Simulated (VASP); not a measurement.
Wanted: the native input for a VASP 6.6.1 run.

```
Task                   : single point
Functional             : PBEsol
Potentials or basis    : VASP PAW PBE potentials, release 64 (Si, C)
Cutoff                 : 520 eV
k mesh                 : 1 × 1 × 1, shifted
Occupations            : fermi-dirac, width 0.05 eV
Spin                   : no spin polarisation
Dipole correction      : no
Further INCAR settings : LREAL = Auto; ALGO = Normal; EDIFF = 1e-06; NBANDS = 166; ISYM = 0
```

The structure of Si13C3 lies in POSCAR:

```
Si13C3
1.0
   10.0539902839      0.0000000000      0.0000000000
    0.0000000000     10.0539902839      0.0000000000
    0.0000000000      0.0000000000     10.0539902839
Si C
52 12
Direct
    0.0054180000      0.0160660000      0.9931940000
    0.0183650000      0.9734790000      0.4868060000
    0.0012190000      0.4963690000      0.9947130000
    0.4928030000      0.0043520000      0.0142640000
    0.5057350000      0.0029350000      0.4940250000
    0.4833030000      0.4822470000      0.9814990000
    0.1560550000      0.1478290000      0.1088120000
    0.1156820000      0.1256490000      0.6237100000
    0.1338400000      0.6248210000      0.1281790000
    0.1157700000      0.6094240000      0.6428710000
    0.6345380000      0.1620740000      0.0982620000
    0.6378670000      0.1349180000      0.6295600000
    0.6061510000      0.6291920000      0.1347480000
    0.6055660000      0.5953610000      0.6149310000
    0.2526280000      0.2631750000      0.5087960000
    0.2694260000      0.7196670000      0.9739130000
    0.2332590000      0.7500060000      0.4838150000
    0.7723940000      0.2829350000      0.5191860000
    0.7517180000      0.7529140000      0.0039440000
    0.7448210000      0.7418060000      0.5041190000
    0.3800430000      0.4155930000      0.6326110000
    0.3860820000      0.8415670000      0.1416300000
    0.3717730000      0.8712220000      0.6285420000
    0.8462080000      0.3619820000      0.1018910000
    0.8866330000      0.8827370000      0.1390170000
    0.9011020000      0.8484320000      0.6385430000
    0.2366780000      0.9753690000      0.2555960000
    0.2456070000      0.0074470000      0.7608680000
    0.2680320000      0.4792390000      0.2329910000
    0.7364750000      0.0158650000      0.2423410000
    0.7609870000      0.9932470000      0.7534430000
    0.7478820000      0.5000500000      0.2610140000
    0.7536760000      0.4745540000      0.7466690000
    0.3686550000      0.1299620000      0.3614800000
    0.3646240000      0.1532800000      0.8973550000
    0.3950820000      0.6191050000      0.3684520000
    0.8750530000      0.1214410000      0.3850410000
    0.8513420000      0.1598050000      0.8845010000
    0.9006850000      0.6032010000      0.4090610000
    0.8845450000      0.6338000000      0.8557880000
    0.9979330000      0.2525640000      0.2422690000
    0.9903230000      0.2772860000      0.7394960000
    0.0214560000      0.7552610000      0.2783220000
    0.4783990000      0.2750270000      0.2190670000
    0.5177840000      0.2774710000      0.7697330000
    0.4773840000      0.7131750000      0.7622760000
    0.1052010000      0.3964610000      0.3974810000
    0.1622570000      0.3835470000      0.8728710000
    0.1117670000      0.8510310000      0.8585310000
    0.5953990000      0.3902120000      0.3955470000
    0.6097160000      0.8568830000      0.3508220000
    0.6096420000      0.8701950000      0.8713530000
    0.9919550000      0.4905170000      0.5385060000
    0.4849480000      0.5092080000      0.4985850000
    0.2662240000      0.2757130000      0.0059390000
    0.7272330000      0.2753820000      0.9770430000
    0.3610990000      0.3676860000      0.0938860000
    0.8940080000      0.3953340000      0.6232240000
    0.2648320000      0.5115580000      0.7602320000
    0.3625900000      0.5925850000      0.8597640000
    0.0059430000      0.7318860000      0.7466000000
    0.4997090000      0.7346700000      0.2533020000
    0.1307810000      0.8719410000      0.3756940000
    0.6421470000      0.3713140000      0.8846190000
```

One way to write it, as run:

INCAR

```
ALGO = Normal ; EDIFF = 1E-6
ENCUT = 520 ; GGA = PS
ISIF = 2 ; ISMEAR = -1
ISYM = 0 ; LASPH = T
LCHARG = F ; LREAL = Auto
LWAVE = F ; NBANDS = 166
NELM = 80 ; PREC = Accurate
SIGMA = 0.05
```

KPOINTS

```
Automatic mesh
0
Gamma
  1 1 1
  0.25 0.25 0.25
```

Potentials or basis: VASP PAW PBE potentials, release 64 (Si, C).

Command:

```sh
$ cat potpaw_PBE.64/Si/POTCAR potpaw_PBE.64/C/POTCAR > POTCAR
$ mpirun -np 1 vasp_std > vasp.out
```

Results of the run:

```yaml
Pressure: 0.1 GPa
Largest_force: 0.271 eV/Å
Band_gap_on_the_k_mesh: 0.35 eV (least direct gap 0.36 eV)
```

Caveat: the PAW data sets were made with another functional, which shifts forces and pressure a little; a shifted mesh leaves out Γ, where band edges can lie.

Run time: 19 min on 1 thread of AMD EPYC 7R13 Processor (Zen 3), on a shared host, peak memory 1.1 GiB.
